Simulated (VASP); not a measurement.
# TaC (Fm-3m) in VASP: elastic constants with PBE

Aim: the elastic constants of TaC with PBE.

Everything below comes from runs of VASP 6.6.1. Logs are shortened: lines on timing, memory, paths and dates and some standing lists are left out, and cuts for length are marked.

### Step 1. The cell of the first run

Symmetry: Fm-3m, No. 225, cubic system. Conventional cell: a = 4.446 Å, b = 4.446 Å, c = 4.446 Å, α = 90.00°, β = 90.00°, γ = 90.00°. Ta (site symmetry m-3m) has 6 C at 2.22 Å within 2.9 Å. Within 2.9 Å of C (site symmetry m-3m) lie 6 Ta at 2.22 Å.

### Step 2. Elastic constants, PBE

INCAR reads:

```
ALGO = Normal
EDIFF = 1E-8
ENCUT = 600
GGA = PE
GGA_COMPAT = F
IBRION = 6
ISIF = 3
ISMEAR = 1
LASPH = T
LCHARG = F
LREAL = F
LWAVE = F
NELM = 120
NFREE = 2
NSW = 1
POTIM = 0.015
PREC = Accurate
SIGMA = 0.1
```

KPOINTS reads:

```
k-points
0
Gamma
  17 17 17
```

POSCAR reads:

```
TaC
1.0
    3.1437970000      0.0000000000      0.0000000000
    1.5718985000      2.7226080663      0.0000000000
    1.5718985000      0.9075360221      2.5668995016
Ta C
1 1
Direct
    0.0000000000      0.0000000000      0.0000000000
    0.5000000000      0.5000000000      0.5000000000
```

Potentials or basis: VASP PAW PBE potentials, release 64 (Ta_pv, C).

Command:

```
$ cat potpaw_PBE.64/Ta_pv/POTCAR potpaw_PBE.64/C/POTCAR > POTCAR
$ mpirun -np 1 vasp_std > vasp.out
```

OUTCAR:

```text
EDIFF = 1E-8
   ENCUT = 600
   GGA = PE
   IBRION = 6
   ISIF = 3
   ISMEAR = 1
   LASPH = T
   LREAL = F
   NELM = 120
   NFREE = 2
   NSW = 1
   POTIM = 0.015
   PREC = Accurate

 ion  position               nearest neighbor table
   1  0.000  0.000  0.000-   2 2.22   2 2.22   2 2.22   2 2.22   2 2.22   2 2.22
   2  0.500  0.500  0.500-   1 2.22   1 2.22   1 2.22   1 2.22   1 2.22   1 2.22

  LATTYP: Found a face centered cubic cell.
 ALAT       =     4.4460003547

  Lattice vectors:

 A1 = (   3.1437970000,   0.0000000000,   0.0000000000)
 A2 = (   1.5718985000,   2.7226080663,   0.0000000000)
 A3 = (   1.5718985000,   0.9075360221,   2.5668995016)

Analysis of symmetry for initial positions (statically):
=====================================================================
 Subroutine PRICEL returns:
 Original cell was already a primitive cell.

 Routine SETGRP: Setting up the symmetry group for a
 face centered cubic supercell.

 Subroutine GETGRP returns: Found 48 space group operations
 (whereof 48 operations were pure point group operations)
 out of a pool of 48 trial point group operations.

The static configuration has the point symmetry O_h .

Analysis of symmetry for dynamics (positions and initial velocities):
=====================================================================
 Subroutine PRICEL returns:
 Original cell was already a primitive cell.

 Routine SETGRP: Setting up the symmetry group for a
 face centered cubic supercell.

 Subroutine GETGRP returns: Found 48 space group operations
 (whereof 48 operations were pure point group operations)
 out of a pool of 48 trial point group operations.

The dynamic configuration has the point symmetry O_h .

 Subroutine INISYM returns: Found 48 space group operations
 (whereof 48 operations are pure point group operations),
 and found     1 'primitive' translations

[... 668 lines left out ...]
      2     -26.6243      2.00000
      3     -26.5965      2.00000
      4      -5.7988      2.00000
      5       5.1043      2.00000
      6       5.5391      2.00000
      7       5.6818      2.00000
      8       7.5472      2.00000
      9       8.4437      1.99970
     10       9.0959     -0.00000
     11      10.9601      0.00000

 [... further k-points ...]

------------------------ aborting loop because EDIFF is reached ----------------------------------------

  FORCE on cell =-STRESS in cart. coord.  units (eV):
  Direction    XX          YY          ZZ          XY          YZ          ZX
  --------------------------------------------------------------------------------------
  -------------------------------------------------------------------------------------
  Total        1.0174166      1.0160416      1.0186701      0.0000000     -0.0037172      0.0000000
  in kB       74.1926546     74.0923865     74.2840616      0.0000000     -0.2710696      0.0000000
  external PRESSURE =      74.1897009 kB  Pullay stress =       0.0000000 kB
[... 17 lines left out ...]
  FREE ENERGIE OF THE ION-ELECTRON SYSTEM (eV)
  ---------------------------------------------------
  free  energy   TOTEN  =       -22.1874934312 eV

  energy  without entropy=      -22.1864809075  energy(sigma->0) =      -22.18715592

 INTERNAL STRAIN TENSORS FROM STRAINED CELLS
 ============================================

 INTERNAL STRAIN TENSOR FOR ION    1 for displacements in x,y,z  (eV/Angst):
          X           Y           Z          XY          YZ          ZX
  --------------------------------------------------------------------------------
  x     0.00000    -0.00000    -0.00000    -0.00000    -0.00000     0.00000
  y     0.00000     0.00000     0.00000     0.00000     0.00000     0.00000
  z     0.00000     0.00000     0.00000     0.00000     0.00000     0.00000

 INTERNAL STRAIN TENSORS FROM DISPLACED ATOMS
 ============================================

 INTERNAL STRAIN TENSOR FOR ION    1 for displacements in x,y,z  (eV/Angst):
          X           Y           Z          XY          YZ          ZX
  --------------------------------------------------------------------------------
  x     0.00000     0.00000     0.00000     0.00000     0.00000     0.00000
  y     0.00000     0.00000     0.00000     0.00000     0.00000     0.00000
  z     0.00000     0.00000     0.00000     0.00000     0.00000     0.00000

 INTERNAL STRAIN TENSOR FOR ION    2 for displacements in x,y,z  (eV/Angst):
          X           Y           Z          XY          YZ          ZX
  --------------------------------------------------------------------------------
  x     0.00000     0.00000     0.00000     0.00000     0.00000     0.00000
  y     0.00000     0.00000     0.00000     0.00000     0.00000     0.00000
  z     0.00000     0.00000     0.00000     0.00000     0.00000     0.00000

 Eigenvectors and eigenvalues of the dynamical matrix
 ----------------------------------------------------

   1 f  =   16.753018 THz   105.262320 2PiTHz  558.820545 cm-1    69.284886 meV
             X         Y         Z           dx          dy          dz
      0.000000  0.000000  0.000000     0.249498   -0.000002   -0.000000
      3.143797  1.815072  1.283450    -0.968375    0.000009   -0.000000
[... 21 lines left out ...]
   6 f/i=    0.000108 THz     0.000679 2PiTHz    0.003603 cm-1     0.000447 meV
             X         Y         Z           dx          dy          dz
      0.000000  0.000000  0.000000     0.899201    0.357216    0.039819
      3.143797  1.815072  1.283450     0.231676    0.092035    0.010259

--------------------------------------------------------------------------------------------------------

 ELASTIC MODULI CONTR FROM IONIC RELAXATION (kBar)
 Direction    XX          YY          ZZ          XY          YZ          ZX
 --------------------------------------------------------------------------------
 XX           0.0000      0.0000      0.0000      0.0000      0.0000      0.0000
 YY           0.0000      0.0000      0.0000      0.0000      0.0000      0.0000
 ZZ           0.0000      0.0000      0.0000      0.0000      0.0000      0.0000
 XY           0.0000      0.0000      0.0000      0.0000      0.0000      0.0000
 YZ           0.0000      0.0000      0.0000      0.0000      0.0000      0.0000
 ZX           0.0000      0.0000      0.0000      0.0000      0.0000      0.0000
 --------------------------------------------------------------------------------

 TOTAL ELASTIC MODULI (kBar)
 Direction    XX          YY          ZZ          XY          YZ          ZX
 --------------------------------------------------------------------------------
 XX        6048.7596   2011.2407   2379.3142     -0.0000   -520.5346      0.0000
 YY        2011.2407   6048.7596   2379.3142     -0.0000    520.5346     -0.0000
 ZZ        2379.3142   2379.3142   5680.6861     -0.0000      0.0000      0.0000
 XY          -0.0000     -0.0000     -0.0000   2018.7595      0.0000   -520.5346
 YZ        -520.5346    520.5346      0.0000     -0.0000   2386.8330     -0.0000
 ZX           0.0000     -0.0000     -0.0000   -520.5346     -0.0000   2386.8330
 --------------------------------------------------------------------------------
```

OSZICAR:

```text
N       E                     dE             d eps       ncg     rms          rms(c)
DAV:   1     0.871040034290E+02    0.87104E+02   -0.89002E+03  3630   0.148E+03
DAV:   2    -0.220053324952E+02   -0.10911E+03   -0.10453E+03  4159   0.342E+02
DAV:   3    -0.256168820543E+02   -0.36115E+01   -0.35384E+01  4690   0.547E+01
[... 201 lines left out ...]
DAV:   4    -0.221874945188E+02   -0.15384E-04   -0.24940E-04 18474   0.128E-01    0.212E-02
DAV:   5    -0.221874933400E+02    0.11789E-05   -0.47971E-06 19231   0.239E-02    0.115E-02
DAV:   6    -0.221874934344E+02   -0.94421E-07   -0.13212E-06 18185   0.138E-02    0.198E-03
DAV:   7    -0.221874934368E+02   -0.24700E-08   -0.20007E-07 18538   0.414E-03    0.799E-04
DAV:   8    -0.221874934312E+02    0.56907E-08   -0.17576E-08 15181   0.130E-03
  17 F= -.22187493E+02 E0= -.22187156E+02  d E =-.101252E-02
```

stdout:

```text
POSCAR found type information on POSCAR TaC
 POSCAR found :  2 types and       2 ions
 scaLAPACK will be used
 LDA part: xc-table for (Slater+PW92), standard interpolation
 POSCAR, INCAR and KPOINTS ok, starting setup
 FFT: planning ... GRIDC
 FFT: planning ... GRID_SOFT
 FFT: planning ... GRID
 WAVECAR not read
 entering main loop
 Found     2 degrees of freedom:
 Adding 6 more for cell shape distortion
 Finite differences POTIM= 0.01500 DOF=   8
 bond charge predicted
 Finite differences progress:
 bond charge predicted
 Finite differences progress:
 bond charge predicted
 Finite differences progress:
 bond charge predicted
 Finite differences progress:
 bond charge predicted
 Finite differences progress:
 bond charge predicted
 Finite differences progress:
 bond charge predicted
 Finite differences progress:
 bond charge predicted
 Finite differences progress:
 bond charge predicted
 Finite differences progress:
 bond charge predicted
 Finite differences progress:
 bond charge predicted
 Finite differences progress:
 bond charge predicted
 Finite differences progress:
 bond charge predicted
 Finite differences progress:
 bond charge predicted
 Finite differences progress:
 bond charge predicted
 Finite differences progress:
 bond charge predicted
 Finite differences progress:
```

It took 38 min on 1 thread of Intel Xeon 6975P-C (Granite Rapids), shared host; peak memory 1.4 GiB.

What came out:

```
Voigt bulk modulus            : 355 GPa
Highest phonon frequency at Γ : 559 cm⁻¹
```

Phonon frequencies in cm⁻¹ (negative: imaginary):
| q point | frequencies |
| --- | --- |
| (0.000, 0.000, 0.000) | 0 0 0 559 559 559 |

Elastic tensor in Voigt notation (GPa, in the Cartesian axes of the cell as first typed):
```
612 209 245 -52   0   0
209 612 245  52   0   0
245 245 575   0   0   0
-52  52   0 239   0   0
  0   0   0   0 239 -52
  0   0   0   0 -52 202
```

Clamped-ion elastic tensor (GPa):
```
612 209 245 -52   0   0
209 612 245  52   0   0
245 245 575   0   0   0
-52  52   0 239   0   0
  0   0   0   0 239 -52
  0   0   0   0 -52 202
```

On the elastic constants: the cell is under a pressure of 7.4 GPa, the mean of the first three numbers on OUTCAR's first "in kB" line. That line isn't among those quoted here. By convention, VASP's IBRION = 6 tables give the curvature of the energy in logarithmic strain, while the moduli and stability follow from the slopes of stress against strain. In a stressed cell the two differ by the pressure in the nine constants of the upper-left block (C11, C12, …, C33). So 7.4 GPa was added to those nine, and the others, such as C44, are unchanged. That makes C11 612 GPa in place of 605, and the Voigt bulk modulus 355 GPa in place of 348. The table in the OUTCAR excerpt is as VASP printed it.

Caveat: the cell is under stress, which shifts elastic constants; spin-orbit coupling is left out, which moves the levels of the heavy elements.
